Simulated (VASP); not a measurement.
## Hf2NbO2: single point with PBE

The system is Hf2NbO2.

```
CELL_PARAMETERS angstrom
3.31523 0.00000 0.00000
-1.65762 2.87108 0.00000
0.00000 0.00000 8.13125
ATOMIC_POSITIONS crystal
Hf 0.33333 0.66667 0.70570
Hf 0.66667 0.33333 0.29430
Nb 0.00000 0.00000 0.00000
O 0.66667 0.33333 0.60402
O 0.33333 0.66667 0.39598
```

The cell was generated, and may not be a known phase.

```json
{
  "Program": "VASP 6.6.1",
  "Task": "single point",
  "Functional": "PBE",
  "Potentials or basis": "VASP PAW PBE potentials, release 64 (Hf_pv, Nb_sv, O)",
  "Cutoff": "600 eV",
  "k mesh": "6 × 6 × 2",
  "Occupations": "gaussian, width 0.1 eV",
  "Spin": "no spin polarisation"
}
```

```yaml
Pressure: 1.9 GPa
Largest_force: 0.233 eV/Å
Band_gap_on_the_k_mesh: zero (an odd number of electrons rules out a gap without spin polarisation)
```

Forces on the atoms (eV/Å):
```
Hf   0.000  0.000 -0.233
Hf   0.000  0.000  0.233
Nb   0.000  0.000  0.000
O    0.000  0.000  0.147
O    0.000  0.000 -0.147
```

Stress tensor (GPa, compression positive):
```
-1.19  0.00  0.00
 0.00 -1.19  0.00
 0.00  0.00  8.15
```

Levels at points of the mesh, in eV from the Fermi level:
```
           k point  band 18  band 19  band 20  band 21  band 22  band 23  band 24  band 25  band 26  band 27
(0.00, 0.00, 0.00)    -5.30    -4.52    -1.34    -0.22     0.42     0.42     1.68     1.68     1.90     2.65
(0.50, 0.00, 0.00)    -4.23    -2.53    -1.70    -1.06    -0.52     0.40     0.69     1.84     2.24     3.44
(0.00, 0.00, 0.50)    -5.85    -3.58    -1.61    -0.76     0.43     0.43     1.73     1.73     2.20     2.20
(0.50, 0.00, 0.50)    -4.19    -2.44    -1.87    -0.90    -0.32     0.48     0.73     1.11     2.56     3.38
```

Wall time 35 s on 1 thread of Intel Xeon 8481C, on a shared host, peak memory 0.24 GiB.

Caveat: the k points lie up to 0.39 Å⁻¹ apart, too coarse for converged energies and pressures of a metal; spin-orbit coupling is left out, which moves the levels of the heavy elements.
